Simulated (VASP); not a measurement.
Set up this calculation in VASP 6.6.1, as the native input.

* Task: relaxation of the atoms
* Functional: PBE
* Dispersion: D3(BJ)
* Potentials or basis: VASP PAW PBE potentials, release 64 (C, H)
* Cutoff: 520 eV
* k mesh: 1 × 1 × 1
* Occupations: fermi-dirac, width 0.05 eV
* Spin: no spin polarisation
* Dipole correction: no
* Further INCAR settings: LREAL = Auto; ALGO = Normal; EDIFF = 1e-07; IBRION = 2; EDIFFG = -0.3; NSW = 35

The structure of H4C lies in POSCAR:

```
H4C
1.0
    7.9581140000      0.0000000000      0.0000000000
    0.0000000000      7.9581140000      0.0000000000
    0.0000000000      0.0000000000      7.9581140000
C H
8 32
Direct
    0.2733561000      0.5209609000      0.0704759000
    0.6624302000      0.1838292000      0.4211334000
    0.9375682000      0.7534987000      0.3570150000
    0.6442322000      0.2488307000      0.8947742000
    0.9698614000      0.6821476000      0.8776705000
    0.3037186000      0.0055586000      0.1814132000
    0.3690562000      0.9013473000      0.6509860000
    0.1338164000      0.3912399000      0.5395978000
    0.3366442000      0.5394004000      0.1904885000
    0.1398972000      0.4993008000      0.0921092000
    0.3274058000      0.4126085000      0.0065475000
    0.2894773000      0.6325337000     -0.0072419000
    0.7069836000      0.2794803000      0.5083934000
    0.5304232000      0.2061640000      0.3924324000
    0.6764669000      0.0600689000      0.4780087000
    0.7358470000      0.1896037000      0.3056992000
    1.0491464000      0.8191993000      0.4015366000
    0.9238607000      0.6355063000      0.4251204000
    0.9501593000      0.7277219000      0.2231290000
    0.8271065000      0.8315672000      0.3782741000
    0.7159508000      0.3360489000      0.9722201000
    0.5908214000      0.1507510000      0.9739960000
    0.7268228000      0.1921635000      0.8014142000
    0.5433340000      0.3163593000      0.8314664000
    1.0651600000      0.7458441000      0.9525663000
    0.8784097000      0.6231536000      0.9607653000
    1.0293598000      0.5863905000      0.7999598000
    0.9065160000      0.7732023000      0.7973907000
    0.3633020000     -0.0792671000      0.2708718000
    0.1703364000     -0.0240270000      0.1723392000
    0.3622260000     -0.0092849000      0.0585108000
    0.3190098000      0.1348137000      0.2239309000
    0.4922013000      0.8414852000      0.6514926000
    0.2809763000      0.8239538000      0.5802709000
    0.3785455000      1.0247708000      0.5924622000
    0.3245017000      0.9151795000      0.7797183000
    0.2126935000      0.4696858000      0.6194294000
    0.0528609000      0.3133308000      0.6178590000
    0.2130233000      0.3110522000      0.4618505000
    0.0566880000      0.4708908000      0.4592525000
```

One way to write it, as run:

INCAR

```
PREC = Accurate
ENCUT = 520
EDIFF = 1E-7
ISMEAR = -1
SIGMA = 0.05
LREAL = Auto
LASPH = T
NELM = 120
ALGO = Normal
ISIF = 2
LWAVE = F
LCHARG = F
GGA = PE
IVDW = 12
IBRION = 2
NSW = 35
EDIFFG = -0.3
GGA_COMPAT = F
NELMIN = 4
```

KPOINTS

```
Automatic mesh
0
Gamma
  1 1 1
```

Potentials or basis: VASP PAW PBE potentials, release 64 (C, H).

Run with:

```console
$ cat potpaw_PBE.64/C/POTCAR potpaw_PBE.64/H/POTCAR > POTCAR
$ mpirun -np 1 vasp_gam > vasp.out
```

It gave:

* Pressure after relaxing: 0.8 GPa
* Largest force after relaxing: 0.257 eV/Å
* Band gap on the k mesh: 7.20 eV
* Dispersion energy per atom: -0.026 eV

Caveat: the k points lie up to 0.79 Å⁻¹ apart; the relaxation stopped at its first step, so nothing moved; the relaxation stopped at a loose force limit of 0.3 eV/Å, so its end isn't a converged minimum.

Wall time 41 s on 1 thread of Intel Xeon 8481C, with other jobs on the host, peak memory 0.5 GiB.
